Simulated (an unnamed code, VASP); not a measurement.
## Two plane-wave programs on BaTiO3

Contents of INCAR:

```
SYSTEM = BaTiO3
PREC = Accurate
ENCUT = 520
EDIFF = 1E-7
ISMEAR = 0
SIGMA = 0.05
LREAL = Auto
LASPH = .True.
NELM = 100
ALGO = Normal
ISIF = 2
LWAVE = .False.
LCHARG = .False.
GGA = PE
NBANDS = 73
```

KPOINTS

```
regular mesh
0
Gamma
  7 7 3
  0 0 0
```

POSCAR

```
BaTiO3
1.0
    0.0000000000      2.8905577535     -2.9158992878
   -3.9723905816      0.0000000000      0.0000000000
    0.0000000000      8.4586174323      8.5364936636
Ba Ti O
3 3 9
Direct
    0.9890049349      0.0000000000      0.9437009728
    0.9885691236      0.0000000000      0.2603912221
    0.9887870293      0.0000000000      0.6020460974
    0.4722546499      0.5000000000      0.0951016863
    0.4724725556      0.5000000000      0.4367565617
    0.4726904612      0.5000000000      0.7784114371
    0.5127654469      1.0000000000      0.0812579584
    0.5129833525      1.0000000000      0.4229128338
    0.5132012582      1.0000000000      0.7645677092
    0.0236844491      0.5000000000      0.0832653950
    0.0239023548      0.5000000000      0.4249202704
    0.0241202604      0.5000000000      0.7665751458
    0.5069963937      0.5000000000      0.2483553032
    0.5072142993      0.5000000000      0.5900101786
    0.5074322050      0.5000000000      0.9316650539
```

Input for the unnamed code:

```yaml
crystal:
  lattice:
    - [0.0, 2.8905577535, -2.9158992878]
    - [-3.9723905816, 0.0, 0.0]
    - [0.0, 8.4586174323, 8.5364936636]
  atoms:
    - { symbol: Ba, position: [0.9890049349, 0.0, 0.9437009728] }
    - { symbol: Ba, position: [0.9885691236, 0.0, 0.2603912221] }
    - { symbol: Ba, position: [0.9887870293, 0.0, 0.6020460974] }
    - { symbol: Ti, position: [0.4722546499, 0.5, 0.0951016863] }
    - { symbol: Ti, position: [0.4724725556, 0.5, 0.4367565617] }
    - { symbol: Ti, position: [0.4726904612, 0.5, 0.7784114371] }
    - { symbol: O, position: [0.5127654469, 1.0, 0.0812579584] }
    - { symbol: O, position: [0.5129833525, 1.0, 0.4229128338] }
    - { symbol: O, position: [0.5132012582, 1.0, 0.7645677092] }
    - { symbol: O, position: [0.0236844491, 0.5, 0.083265395] }
    - { symbol: O, position: [0.0239023548, 0.5, 0.4249202704] }
    - { symbol: O, position: [0.0241202604, 0.5, 0.7665751458] }
    - { symbol: O, position: [0.5069963937, 0.5, 0.2483553032] }
    - { symbol: O, position: [0.5072142993, 0.5, 0.5900101786] }
    - { symbol: O, position: [0.507432205, 0.5, 0.9316650539] }
basis:
  ecutwfc: 420
kpoints:
  mp_grid: { grid: [7, 7, 3] }
hamiltonian:
  xc: pbe
scf:
  occupations: { method: gaussian, width: 0.05 }
output:
  forces: true
  stress: true
  eigenvalues: true
```

Alike in both runs: task single point; functional PBE; k mesh 7 × 7 × 3; occupations gaussian, width 0.05 eV; no spin polarisation.

|  | VASP | unnamed code |
| --- | --- | --- |
| version | VASP 6.6.1 | unnamed code |
| potentials or method | VASP PAW PBE potentials, release 64 (Ba_sv, Ti_sv, O) | scalar-relativistic, plane waves, PAW |
| plane-wave cutoff (eV) | 520 | 420 |
| valence electrons in the cell | 120 | 120 |

|  | VASP | unnamed code | unnamed code less VASP |
| --- | --- | --- | --- |
| gap on the k mesh at the Fermi level (eV) | 2.30 | 2.34 | +0.040 |
| least direct gap on the mesh (eV) | 2.75 | 2.77 | +0.014 |
| pressure (GPa) | 5.8 | 4.1 | -1.75 |
| traceless stress, the component that is largest in VASP (GPa) | 2.01 | 1.98 | -0.038 |
| rms of the force components (eV/Å) | 0.408 | 0.379 | -0.0292 |

Atom by atom the forces differ by 0.047 eV/Å (rms over components).

Spin-orbit coupling is off throughout.

Time and hardware:

- unnamed code: 55 s of wall time on 2 threads of an Intel Xeon at 2.5 GHz (Skylake/Cascade Lake), started by `dft run input.yaml --threads 2 --pin off --max-ram 5120MiB --backend cpu --events-out ev --progress --plain --runs-dir out`.

Each run was timed once on a shared host, so it is rough. A run may also have computed things that aren't shown. The unnamed code was a development build.
